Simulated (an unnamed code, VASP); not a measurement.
One calculation of TiSi8Mo3, two programs

```
CELL_PARAMETERS angstrom
4.55097 0.00000 0.00000
0.00000 4.55097 0.00000
0.00000 0.00000 7.94830
ATOMIC_POSITIONS crystal
Ti 0.00000 0.00000 0.50000
Si 0.00000 0.50000 0.33398
Si 0.00000 0.00000 0.83264
Si 0.50000 0.50000 0.83583
Si 0.50000 0.00000 0.33398
Si 0.00000 0.50000 0.66602
Si 0.00000 0.00000 0.16736
Si 0.50000 0.50000 0.16417
Si 0.50000 0.00000 0.66602
Mo 0.00000 0.50000 0.00000
Mo 0.50000 0.50000 0.50000
Mo 0.50000 0.00000 0.00000
```

Alike in both runs: task single point; functional PBE; k mesh 8 × 8 × 6; occupations gaussian, width 0.1 eV; no spin polarisation.

|  | VASP | unnamed code |
| --- | --- | --- |
| version | VASP 6.6.1 | unnamed code |
| potentials or method | VASP PAW PBE potentials, release 64 (Ti_sv, Si, Mo_sv) | scalar-relativistic, plane waves, PAW |
| plane-wave cutoff (eV) | 520 | 420 |
| valence electrons in the cell | 86 | 86 |

|  | VASP | unnamed code | unnamed code less VASP |
| --- | --- | --- | --- |
| gap on the k mesh at the Fermi level (eV) | none | none | - |
| pressure (GPa) | 0.1 | 0.0 | -0.09 |

A gap of «none» marks a metal or a gap that the smearing closes.

How long it took:

|  | VASP | unnamed code |
| --- | --- | --- |
| wall time | not given | 205 s |
| run on | 1 core | 1 thread |
| processor | Intel Xeon 8481C | AMD EPYC (Zen 3) |
| launch command | `mpirun -np 1 vasp_std > vasp.out` | `dft run input.yaml --threads 1 --pin off --max-ram 2560MiB --backend cpu --events-out ev --progress --plain --runs-dir out` |

Each run was timed once on a shared host, so it is rough. A time includes anything else that the run computed. The unnamed code was a development build. These times show the scale of the cost.
